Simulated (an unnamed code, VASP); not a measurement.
# InP in VASP and in the unnamed code

POSCAR

```
InP
1.0
    0.0109893750      2.9305000000      2.9305000000
    2.9305000000      0.0109893750      2.9305000000
    2.9414893750      2.9414893750      0.0000000000
In P
1 1
Direct
    0.0000000000      0.0000000000      0.0000000000
    0.7500000000      0.7500000000      0.7500000000
```

File INCAR.step1:

```
ALGO = Normal ; EDIFF = 1E-4
ENCUT = 520 ; GGA = PE
ISMEAR = 0 ; LASPH = T
LCHARG = F ; LREAL = F
LWAVE = T ; NBANDS = 16
NELM = 80 ; PREC = Accurate
SIGMA = 0.05
```

INCAR.step2

```
ALGO = Normal ; EDIFF = 1E-7
ENCUT = 520 ; ISIF = 2
ISMEAR = 0 ; ISTART = 1
LASPH = T ; LCHARG = F
LMIXTAU = T ; LREAL = F
LWAVE = F ; METAGGA = R2SCAN
NBANDS = 16 ; NELM = 80
PREC = Accurate ; SIGMA = 0.05
```

File KPOINTS:

```
k-points
0
Gamma
  8 8 8
```

Input for the unnamed code:

```yaml
crystal:
  lattice:
    - [0.010989375, 2.9305, 2.9305]
    - [2.9305, 0.010989375, 2.9305]
    - [2.941489375, 2.941489375, 0.0]
  atoms:
    - { symbol: In, position: [0.0, 0.0, 0.0] }
    - { symbol: P, position: [0.75, 0.75, 0.75] }
basis:
  ecutwfc: 500
kpoints:
  mp_grid: { grid: [8, 8, 8] }
hamiltonian:
  xc: r2scan
scf:
  occupations: { method: gaussian, width: 0.05 }
output:
  forces: true
  stress: true
  eigenvalues: true
  write_density: true
  write_potential: true
  elf: true
  volumetric_format: npy
```

Change from the starting cell: strain +0.0075 x Voigt [0, 0, 0, 0, 0, 1], atoms carried along.

Alike in both runs: task single point; functional r2SCAN; k mesh 8 × 8 × 8; occupations gaussian, width 0.05 eV; no spin polarisation.

|  | VASP | unnamed code |
| --- | --- | --- |
| version | VASP 6.6.1 | unnamed code |
| potentials or method | VASP PAW PBE potentials, release 64 (In_d, P), cutoff 520 eV | scalar-relativistic, plane waves, PAW |
| valence electrons in the cell | 18 | 18 |

The unnamed code gave:

| Quantity | Value |
| --- | --- |
| gap on the k mesh at the Fermi level (eV) | 1.15 |
| least direct gap on the mesh (eV) | 1.15 |
| pressure (GPa) | 1.7 |
| traceless stress, the component that is largest in VASP (GPa) | -0.56 |
| rms of the force components (eV/Å) | 0.037 |

Task: Estimate VASP's values.

Result: gap on the k mesh at the Fermi level (eV): 1.16; least direct gap on the mesh (eV): 1.16; pressure (GPa): 1.6; traceless stress, the component that is largest in VASP (GPa): -0.56; rms of the force components (eV/Å): 0.037.

VASP's potentials were made for PBE, not for r2SCAN. Atom by atom the forces differ by 0.001 eV/Å (rms over components).

Cost of the runs:

- unnamed code: 25 s of wall time on 1 thread of an AMD EPYC (Zen 3), started by `dft run input.yaml --threads 1 --pin off --max-ram 2560MiB --backend cpu --events-out ev --progress --plain --runs-dir out`.

Each run was timed once on a shared host, so it is rough. A run may also have computed things that aren't shown. The unnamed code was a development build. These times show the scale of the cost.
